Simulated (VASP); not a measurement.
Runs of VASP 6.6.1 on Ge. The structure is that of space group Im-3m (No. 229), or close to it. The cells are those of the table. This isn't the form of Ge at room conditions, which is diamond.

```tsv
level	potentials or basis	cell	gap on the mesh (eV)	pressure (GPa)
LDA	VASP PAW LDA potentials, release 64 (Ge_d)	a = 2.103 Å, angles 109.5°, 1 atom	none	580.5
LDA	VASP PAW LDA potentials, release 64 (Ge_d)	a = 2.806 Å, angles 109.5°, 1 atom	none	4.5
LDA	VASP PAW LDA potentials, release 64 (Ge_d)	a = 2.854 Å, angles 109.5°, 1 atom	none	(a)
RPBE	VASP PAW PBE potentials, release 64 (Ge_d)	a = 2.339 Å, angles 109.5°, 1 atom	none	204.9
```

Alike in all rows: task single point; no spin polarisation; k mesh 18 × 18 × 18; cutoff (eV) 500; smearing fermi-dirac 0.1 eV.

Problem. Fill in the values left out.

Solution. (a) 0.1.

Caveats: the cell stands under pressure (at least some runs); the PAW data sets were made with another functional, which shifts forces and pressure a little (at least some runs).

A k mesh can miss the band edges, and the runs leave out spin-orbit coupling on Ge.

A gap of «none» marks levels without a gap at the run's occupations.

Wall time of the runs: LDA single point (3 runs), 8.6 to 50 s each; RPBE single point, 26 s. They ran on one MPI rank of Intel Xeon (Emerald Rapids) or Intel Xeon 8481C. Launch command: `mpirun -np 1 vasp_std > vasp.out`. Each time covers all that its run computed. The hosts were shared with other jobs, which can slow a run.
